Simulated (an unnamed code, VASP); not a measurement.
Bi: VASP beside the unnamed code

```
Bi
1.0
     2.26680    1.30874    3.88526
    -2.26680    1.30874    3.88526
     0.00000   -2.61748    3.88526
Bi
2
Direct
  0.23709 0.23709 0.23709
  0.76291 0.76291 0.76291
```

Alike in both runs: functional PBE; dispersion D3(BJ); k mesh 12 × 12 × 12; occupations gaussian, width 0.1 eV; no spin polarisation.

The unnamed code relaxed the structure, and its values are those at the end. VASP's run is a single point on that final structure, the one shown.

```csv
,VASP,unnamed code
version,VASP 6.6.1,unnamed code
potentials or method,"VASP PAW PBE potentials, release 64 (Bi_d)","scalar-relativistic, plane waves, PAW"
plane-wave cutoff (eV),520,600
valence electrons in the cell,30,30
```

The unnamed code gave:

* gap on the k mesh at the Fermi level (eV): none
* pressure (GPa): 0.0
* rms of the force components (eV/Å): 0.000

Q: Estimate VASP's values.

A: gap on the k mesh at the Fermi level (eV): none; pressure (GPa): 0.0; rms of the force components (eV/Å): 0.004.

A gap of «none» marks a metal or a gap that the smearing closes.

Spin-orbit coupling is off throughout.

Run times:

|  | VASP | unnamed code |
| --- | --- | --- |
| wall time | not given | 81 s |
| run on | 1 core | 2 threads |
| processor | Intel Xeon 8259CL | virtual AMD Turin (Zen 5) |
| launch command | `mpirun -np 1 vasp_std > vasp.out` | `dft run input.yaml --threads 2 --pin off --max-ram 5120MiB --backend cpu --events-out ev --progress --plain --runs-dir out` |

Each run was timed once on a host shared with other jobs, which can slow it. The unnamed code's time covers its whole relaxation, of 7 steps. The unnamed code was a development build. These times show the scale of the cost.
